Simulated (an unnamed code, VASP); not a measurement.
## One calculation of ZrS2, two programs

The input INCAR:

```
SYSTEM = ZrS2
  ALGO = Normal
  EDIFF = 1E-6
  ENCUT = 500
  GGA = PS
  GGA_COMPAT = .False.
  ISIF = 2
  ISMEAR = 0
  LASPH = .True.
  LCHARG = .False.
  LREAL = .False.
  LWAVE = .False.
  NBANDS = 33
  NELM = 120
  PREC = Accurate
  SIGMA = 0.05
```

File KPOINTS:

```
k-points
0
Gamma
  9 9 3
  0 0 0
```

File POSCAR:

```
ZrS2
1.0
   -3.6273863795      0.0000000000      0.0000000000
   -1.8136931898     -3.1414087540      0.0000000000
   -4.9878376412     -2.8797294047     11.7615759980
Zr S
2 4
Direct
   -0.2291750000     -0.2291750000      0.2500000000
   -0.6875250000     -0.6875250000      0.7500000000
   -0.4674430811     -0.4674430811      0.8735425051
   -0.0090930811     -0.0090930811      0.3735425051
    0.5507430811      0.5507430811      0.1264574949
    0.0923930811      0.0923930811      0.6264574949
```

Input for the unnamed code:

```yaml
crystal:
  lattice:
    - [-3.6273863795, 0.0, 0.0]
    - [-1.8136931898, -3.141408754, 0.0]
    - [-4.9878376412, -2.8797294047, 11.761575998]
  atoms:
    - { symbol: Zr, position: [-0.229175, -0.229175, 0.25] }
    - { symbol: Zr, position: [-0.687525, -0.687525, 0.75] }
    - { symbol: S, position: [-0.4674430811, -0.4674430811, 0.8735425051] }
    - { symbol: S, position: [-0.0090930811, -0.0090930811, 0.3735425051] }
    - { symbol: S, position: [0.5507430811, 0.5507430811, 0.1264574949] }
    - { symbol: S, position: [0.0923930811, 0.0923930811, 0.6264574949] }
basis:
  ecutwfc: 420
kpoints:
  mp_grid: { grid: [9, 9, 3] }
hamiltonian:
  xc: pbesol
scf:
  occupations: { method: gaussian, width: 0.05 }
output:
  forces: true
  stress: true
  eigenvalues: true
```

Alike in both runs: task single point; functional PBEsol; k mesh 9 × 9 × 3; occupations gaussian, width 0.05 eV; no spin polarisation.

|  | VASP | unnamed code |
| --- | --- | --- |
| version | VASP 6.6.1 | unnamed code |
| potentials or method | VASP PAW PBE potentials, release 64 (Zr_sv, S) | scalar-relativistic, plane waves, PAW |
| plane-wave cutoff (eV) | 500 | 420 |
| valence electrons in the cell | 48 | 48 |

The unnamed code gave:

| Quantity | Value |
| --- | --- |
| gap on the k mesh at the Fermi level (eV) | 0.77 |
| least direct gap on the mesh (eV) | 1.46 |
| pressure (GPa) | 0.1 |
| traceless stress, the component that is largest in VASP (GPa) | -0.21 |
| rms of the force components (eV/Å) | 0.016 |

**Question.** Which values does VASP return?

**Answer.** gap on the k mesh at the Fermi level (eV): 0.78; least direct gap on the mesh (eV): 1.46; pressure (GPa): 0.1; traceless stress, the component that is largest in VASP (GPa): -0.22; rms of the force components (eV/Å): 0.014.

VASP's potentials were made for PBE, not for PBEsol. Atom by atom the forces differ by 0.008 eV/Å (rms over components).

How long it took:

- unnamed code: 8.5 s of wall time on 2 threads of an Arm Neoverse V1, started by `dft run input.yaml --threads 2 --pin off --max-ram 5120MiB --backend cpu --events-out ev --progress --plain --runs-dir out`.

Each time is that of a single run on a host shared with other jobs, which can slow it. A time includes anything else that the run computed. The unnamed code was a development build.
